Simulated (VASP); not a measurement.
# Be (P6_3/mmc) in VASP: elastic constants with PBEsol

Aim: the elastic constants of Be with PBEsol.

Everything below comes from runs of VASP 6.6.1. Logs are shortened: lines on timing, memory, paths and dates and some standing lists are left out, and cuts for length are marked.

## 1. The cell of the first run

It takes space group P6_3/mmc (No. 194, hexagonal). Conventional cell: a = 2.216 Å, b = 2.216 Å, c = 3.499 Å, α = 90.00°, β = 90.00°, γ = 120.00°. Within 2.9 Å of Be (site symmetry -6m2) lie 12 Be at 2.17 to 2.22 Å.

## 2. Elastic constants, PBEsol

INCAR

```
SYSTEM = Be
PREC     = Accurate       ! precision mode
ENCUT    = 600            ! plane-wave cutoff, eV
EDIFF    = 1E-8           ! SCF threshold, eV
ISMEAR   = -1             ! smearing method
SIGMA    = 0.1            ! smearing width, eV
LREAL    = .False.        ! projectors in reciprocal space
LASPH    = .True.         ! aspherical terms in the spheres
NELM     = 120            ! most SCF steps
ALGO     = Normal         ! electronic algorithm
ISIF     = 3              ! what is computed and relaxed
LWAVE    = .False.        ! write WAVECAR
LCHARG   = .False.        ! write CHGCAR
GGA      = PS             ! functional
NBANDS   = 9              ! bands
IBRION   = 6              ! ionic algorithm
NFREE    = 2            
POTIM    = 0.015          ! step
NSW      = 1              ! ionic steps
GGA_COMPAT= .False.
```

KPOINTS

```
Automatic mesh
0
Gamma
  24 24 14
  0 0 0
```

POSCAR

```
Be
1.0
    2.2163488714      0.0000000000      0.0000000000
   -1.1081744357      1.9194144263      0.0000000000
    0.0000000000      0.0000000000      3.4990011152
Be
2
Direct
    0.3333333333      0.6666666667      0.2500000000
    0.6666666667      0.3333333333      0.7500000000
```

Potentials or basis: VASP PAW PBE potentials, release 64 (Be).

Started as:

```sh
$ cat potpaw_PBE.64/Be/POTCAR > POTCAR
$ mpirun -np 1 vasp_std > vasp.out
```

OUTCAR:

```text
SYSTEM = Be
   PREC = Accurate
   ENCUT = 600
   EDIFF = 1E-8
   ISMEAR = -1
   LREAL = .False.
   LASPH = .True.
   NELM = 120
   ISIF = 3
   GGA = PS
   IBRION = 6
   NFREE = 2
   POTIM = 0.015
   NSW = 1

 ion  position               nearest neighbor table
   1  0.333  0.667  0.250-   2 2.17   2 2.17   2 2.17   2 2.17   2 2.17   2 2.17
   2  0.667  0.333  0.750-   1 2.17   1 2.17   1 2.17   1 2.17   1 2.17   1 2.17

  LATTYP: Found a hexagonal cell.
 ALAT       =     2.2163488714
 C/A-ratio  =     1.5787230794

  Lattice vectors:

 A1 = (   2.2163488714,   0.0000000000,   0.0000000000)
 A2 = (  -1.1081744357,   1.9194144263,   0.0000000000)
 A3 = (   0.0000000000,   0.0000000000,   3.4990011152)

Analysis of symmetry for initial positions (statically):
=====================================================================
 Subroutine PRICEL returns:
 Original cell was already a primitive cell.

 Routine SETGRP: Setting up the symmetry group for a
 hexagonal supercell.

 Subroutine GETGRP returns: Found 24 space group operations
 (whereof 12 operations were pure point group operations)
 out of a pool of 24 trial point group operations.

The static configuration has the point symmetry D_3d.
 The point group associated with its full space group is D_6h.

Analysis of symmetry for dynamics (positions and initial velocities):
=====================================================================
 Subroutine PRICEL returns:
 Original cell was already a primitive cell.

 Routine SETGRP: Setting up the symmetry group for a
 hexagonal supercell.

 Subroutine GETGRP returns: Found 24 space group operations
 (whereof 12 operations were pure point group operations)
 out of a pool of 24 trial point group operations.

The dynamic configuration has the point symmetry D_3d.
 The point group associated with its full space group is D_6h.

 Subroutine INISYM returns: Found 24 space group operations
 (whereof 12 operations are pure point group operations),
 and found     1 'primitive' translations

----------------------------------------------------------------------------------------

                                     Primitive cell

  volume of cell :      14.8851

  direct lattice vectors                    reciprocal lattice vectors
     2.216348871  0.000000000  0.000000000     0.451192505  0.260496114  0.000000000
    -1.108174436  1.919414426  0.000000000     0.000000000  0.520992229  0.000000000
     0.000000000  0.000000000  3.499001115     0.000000000  0.000000000  0.285795851

  length of vectors
     2.216348871  2.216348871  3.499001115     0.520992229  0.520992229  0.285795851

  position of ions in fractional coordinates (direct lattice)
     0.333333333  0.666666667  0.250000000
     0.666666667  0.333333333  0.750000000

  ion indices of the primitive-cell ions
   primitive index   ion index
                 1           1
                 2           2

----------------------------------------------------------------------------------------

 KPOINTS: Automatic mesh

Automatic generation of k-mesh.
 Grid dimensions read from file:
 generate k-points for:   24   24   14

 Generating k-lattice:

  Cartesian coordinates                     Fractional coordinates (reciprocal lattice)
[... 116 lines left out ...]
  -------------------------------------------------------------------------------------
  Total        0.6866219      0.6866219      0.6928362      0.0000000      0.0000000     -0.0000000
  in kB       73.9055890     73.9055890     74.5744787      0.0000000      0.0000000     -0.0000000
  external PRESSURE =      74.1285522 kB  Pullay stress =       0.0000000 kB
[... 89 lines left out ...]
  FREE ENERGIE OF THE ION-ELECTRON SYSTEM (eV)
  ---------------------------------------------------
  free  energy   TOTEN  =        -7.9648490215 eV

  energy  without entropy=       -7.9596942886  energy(sigma->0) =       -7.96227166

[... ionic steps 4 to 14 ...]

--------------------------------------- Ionic step       15  -------------------------------------------

 number of electron       4.0000000 magnetization

------------------------ aborting loop because EDIFF is reached ----------------------------------------
[... 67 lines left out ...]
--------------------------------------- Ionic step       17  -------------------------------------------

 number of electron       4.0000000 magnetization

 Free energy of the ion-electron system (eV)
  ---------------------------------------------------
  ext. energy  EPLUGINS =         0.00000000
  ---------------------------------------------------
  free energy    TOTEN  =        -7.97789820 eV

  energy without entropy =       -7.97245203  energy(sigma->0) =       -7.97517512

 E-fermi :   7.5018     XC(G=0): -10.8080

 val. band max:        7.4864761180   @ k =   0.2917   0.2917   0.0000
 cond. band min:       7.5372259920   @ k =   0.2917   0.2500   0.0000
 fundamental gap:      0.0507498740
 Fermi energy:         7.5017511445

 k-point     1 :       0.0000    0.0000    0.0000
  band No.  band energies     occupation
      1      -4.1567      2.00000
      2       2.8126      2.00000
      3       8.8122      0.00000
      4      24.3393      0.00000
      5      24.3393      0.00000
      6      27.2947      0.00000
      7      27.2947      0.00000
      8      29.4377      0.00000
      9      35.6790      0.00000
[... 265 lines left out ...]
 k-point    24 :       0.4583    0.0417    0.0000
  band No.  band energies     occupation
      1       2.1684      2.00000
      2       4.5453      2.00000
      3      11.1419      0.00000
      4      14.4707      0.00000
      5      14.6011      0.00000
      6      16.3098      0.00000
      7      19.1666      0.00000
      8      25.2144      0.00000
      9      28.6354      0.00000

 [... further k-points ...]

------------------------ aborting loop because EDIFF is reached ----------------------------------------

  FORCE on cell =-STRESS in cart. coord.  units (eV):
  Direction    XX          YY          ZZ          XY          YZ          ZX
  --------------------------------------------------------------------------------------
  -------------------------------------------------------------------------------------
  Total        0.6877386      0.6877386      0.6970639      0.0000000      0.0000000     -0.0000000
  in kB       74.0257857     74.0257857     75.0295303      0.0000000      0.0000000     -0.0000000
  external PRESSURE =      74.3603672 kB  Pullay stress =       0.0000000 kB
[... 17 lines left out ...]
  FREE ENERGIE OF THE ION-ELECTRON SYSTEM (eV)
  ---------------------------------------------------
  free  energy   TOTEN  =        -7.9778981999 eV

  energy  without entropy=       -7.9724520340  energy(sigma->0) =       -7.97517512

 INTERNAL STRAIN TENSORS FROM STRAINED CELLS
 ============================================

 INTERNAL STRAIN TENSOR FOR ION    1 for displacements in x,y,z  (eV/Angst):
          X           Y           Z          XY          YZ          ZX
  --------------------------------------------------------------------------------
  x     0.00000    -0.00000     0.00000    -3.04112     0.00000     0.00000
  y    -3.03975     3.04086     0.00000    -0.00000    -0.00001     0.00001
  z     0.00000     0.00000     0.00000     0.00000     0.00026    -0.00000

 INTERNAL STRAIN TENSORS FROM DISPLACED ATOMS
 ============================================

 INTERNAL STRAIN TENSOR FOR ION    1 for displacements in x,y,z  (eV/Angst):
          X           Y           Z          XY          YZ          ZX
  --------------------------------------------------------------------------------
  x     0.00000     0.00000     0.00000    -3.08304     0.00000     0.00000
  y    -3.08304     3.08304     0.00000     0.00000     0.00000     0.00000
  z    -0.00000     0.00000     0.00000     0.00000     0.00000     0.00000

 INTERNAL STRAIN TENSOR FOR ION    2 for displacements in x,y,z  (eV/Angst):
          X           Y           Z          XY          YZ          ZX
  --------------------------------------------------------------------------------
  x     0.00000     0.00000     0.00000     3.08304     0.00000     0.00000
  y     3.08304    -3.08304     0.00000    -0.00000     0.00000     0.00000
  z     0.00000    -0.00000     0.00000     0.00000     0.00000     0.00000

 Eigenvectors and eigenvalues of the dynamical matrix
 ----------------------------------------------------

   1 f  =   22.624141 THz   142.151671 2PiTHz  754.660115 cm-1    93.565887 meV
             X         Y         Z           dx          dy          dz
     -0.000000  1.279610  0.874750    -0.000000    0.000000   -0.707107
      1.108174  0.639805  2.624251     0.000000    0.000000    0.707107
[... 16 lines left out ...]
   5 f  =    0.000000 THz     0.000000 2PiTHz    0.000000 cm-1     0.000000 meV
             X         Y         Z           dx          dy          dz
     -0.000000  1.279610  0.874750     0.000000    0.000000    0.707107
      1.108174  0.639805  2.624251    -0.000000    0.000000    0.707107

   6 f/i=    0.000000 THz     0.000000 2PiTHz    0.000000 cm-1     0.000000 meV
             X         Y         Z           dx          dy          dz
     -0.000000  1.279610  0.874750    -0.707107   -0.000000   -0.000000
      1.108174  0.639805  2.624251    -0.707107   -0.000000    0.000000

--------------------------------------------------------------------------------------------------------

 ELASTIC MODULI CONTR FROM IONIC RELAXATION (kBar)
 Direction    XX          YY          ZZ          XY          YZ          ZX
 --------------------------------------------------------------------------------
 XX        -260.2943    260.2943      0.0000     -0.0000      0.0000      0.0000
 YY         260.2943   -260.2943      0.0000      0.0000      0.0000      0.0000
 ZZ           0.0000      0.0000      0.0000      0.0000      0.0000      0.0000
 XY          -0.0000      0.0000      0.0000   -260.2943      0.0000      0.0000
 YZ           0.0000      0.0000      0.0000      0.0000      0.0000      0.0000
 ZX           0.0000      0.0000      0.0000      0.0000      0.0000      0.0000
 --------------------------------------------------------------------------------

 TOTAL ELASTIC MODULI (kBar)
 Direction    XX          YY          ZZ          XY          YZ          ZX
 --------------------------------------------------------------------------------
 XX        3231.1750    681.5242    131.3593     -0.0000      0.0000      0.0000
 YY         681.5242   3231.1750    131.3593      0.0000     -0.0000      0.0000
 ZZ         131.3593    131.3593   4299.1181      0.0000      0.0000      0.0000
 XY          -0.0000      0.0000      0.0000   1274.8254     -0.0000      0.0000
 YZ          -0.0000     -0.0000      0.0000     -0.0000   1828.3186      0.0000
 ZX           0.0000     -0.0000      0.0000      0.0000      0.0000   1828.3186
 --------------------------------------------------------------------------------
```

Wall time 15 min (1 thread of Intel Xeon 6975P-C (Granite Rapids), shared host); peak memory 0.69 GiB.

What came out:

```
Voigt bulk modulus            : 148 GPa
Highest phonon frequency at Γ : 755 cm⁻¹
```

Phonon frequencies in cm⁻¹ (negative: imaginary):
```
              q point        frequencies
(0.000, 0.000, 0.000)  0 0 0 487 487 755
```

Elastic tensor in Voigt notation (GPa, in the Cartesian axes of the cell as first typed):
```
331  76  21   0   0   0
 76 331  21   0   0   0
 21  21 437   0   0   0
  0   0   0 183   0   0
  0   0   0   0 183   0
  0   0   0   0   0 127
```

Clamped-ion elastic tensor (GPa):
```
357  50  21   0   0   0
 50 357  21   0   0   0
 21  21 437   0   0   0
  0   0   0 183   0   0
  0   0   0   0 183   0
  0   0   0   0   0 154
```

Pressure term: the cell is under a pressure of 7.4 GPa, the mean of the first three numbers on the first "in kB" line of OUTCAR. VASP's IBRION = 6 tables leave the pressure out of the nine constants of the upper-left block (C11, C12, …, C33). This is a convention, and it matters only for a stressed cell: the moduli and the test of stability need the slopes of stress against strain, which include it. So 7.4 GPa was added to those nine, and the others, such as C44, are unchanged. That makes C11 331 GPa in place of 323, and the Voigt bulk modulus 148 GPa in place of 141. The table in the OUTCAR excerpt is as VASP printed it.

Caveat: the cell is under stress, which shifts elastic constants; the PAW data sets were made with another functional, which shifts forces and pressure a little.
